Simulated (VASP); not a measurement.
## AlSi15C15 (a cell with a defect): single point with PBE

The system is AlSi15C15 (a cell with a defect).

```
CELL_PARAMETERS angstrom
6.18792 0.00000 0.00000
-3.09396 5.35890 0.00000
0.00000 0.00000 10.12878
ATOMIC_POSITIONS crystal
Si 0.33024 0.16895 0.94140
Si 0.00110 0.99777 0.71810
Si 0.99493 0.99900 0.18494
Si 0.33198 0.66676 0.93989
Si 0.16824 0.81725 0.43295
Si 0.00678 0.49336 0.69241
Si 0.99833 0.49465 0.18720
Si 0.82616 0.16219 0.94198
Si 0.68810 0.35081 0.43383
Si 0.49657 0.99891 0.68941
Si 0.49058 0.00626 0.18595
Si 0.83350 0.66284 0.94436
Si 0.65111 0.85771 0.42319
Si 0.51710 0.51414 0.69580
Si 0.49817 0.50138 0.18593
Al 0.17281 0.30767 0.43196
C 0.33552 0.17454 0.74643
C 0.16948 0.32793 0.23501
C 0.99428 0.99573 0.99751
C 0.33884 0.66813 0.74854
C 0.15428 0.82638 0.24831
C 0.01602 0.49176 0.50739
C 0.99901 0.49506 0.99878
C 0.82761 0.15759 0.74929
C 0.66718 0.33869 0.24804
C 0.49164 0.01943 0.49878
C 0.49215 0.00099 0.99822
C 0.84778 0.66562 0.75637
C 0.65745 0.84217 0.24203
C 0.64642 0.60389 0.50738
C 0.50133 0.50211 0.99734
```

```
Program                : VASP 6.6.1
Task                   : single point
Functional             : PBE
Potentials or basis    : VASP PAW PBE potentials, release 64 (Si, Al, C)
Cutoff                 : 520 eV
k mesh                 : 1 × 1 × 1
Occupations            : fermi-dirac, width 0.01 eV
Spin                   : collinear spin
Fixed moment           : 1 μB
Dipole correction      : no
Charge                 : 2
Further INCAR settings : LREAL = Auto; ALGO = Normal; EDIFF = 1e-06; NBANDS = 86; NELECT = 121.0
```

```json
{
 "Largest force": "3.381 eV/Å",
 "Net moment": "1.00 μB per cell",
 "Site moments": "Si +0.00, +0.01, -0.00 (each value once); Al +0.02; C +0.00, +0.03, +0.01, +0.11, +0.02, +0.05, +0.21 (each value once) μB",
 "Valence electrons inside the program's atomic spheres": "Si 1.63, 1.60, 1.62, 1.66, 1.67, 1.59 (each value once); Al 0.76; C 2.55, 2.58, 2.57, 2.56, 2.49, 2.51, 2.42 (each value once)"
}
```

Forces on the atoms (eV/Å):
```
Si   0.039  0.075 -0.057
Si   0.150  0.214  0.177
Si   0.056  0.044 -0.069
Si   0.044  0.000 -0.069
Si   0.608  0.292 -0.067
Si  -0.019  0.126  0.028
Si   0.025  0.002 -0.020
Si   0.026  0.005  0.023
Si   0.038 -0.066 -0.023
Si   0.011  0.052  0.049
Si   0.116 -0.001  0.008
Si  -0.007  0.078 -0.030
Si   0.425 -0.010  0.142
Si   0.180  0.279 -0.768
Si   0.064  0.024 -0.015
Al  -0.265 -0.019 -0.023
C    0.110  0.203 -0.115
C    0.050  0.052 -0.002
C    0.042  0.067  0.008
C    0.023  0.020 -0.046
C    0.054 -0.009 -0.006
C   -0.356  0.440 -0.077
C    0.006  0.034 -0.008
C    0.030  0.061 -0.019
C    0.060 -0.032 -0.007
C    0.322  0.107 -0.056
C    0.033 -0.006 -0.004
C    0.143  0.231 -0.019
C    0.220 -0.012  0.030
C   -2.267 -2.285  1.035
C    0.039  0.035  0.000
```

Wall time 2.6 min on 1 thread of Intel Xeon 8481C (shared host), peak memory 0.56 GiB.

Caveat: the k points lie up to 1.17 Å⁻¹ apart, too coarse for converged energies, forces and pressures; the cell carries a net charge on a neutralising background, which shifts energy and pressure; the total moment is fixed, so each spin has its own Fermi level and the state may be an excited one.
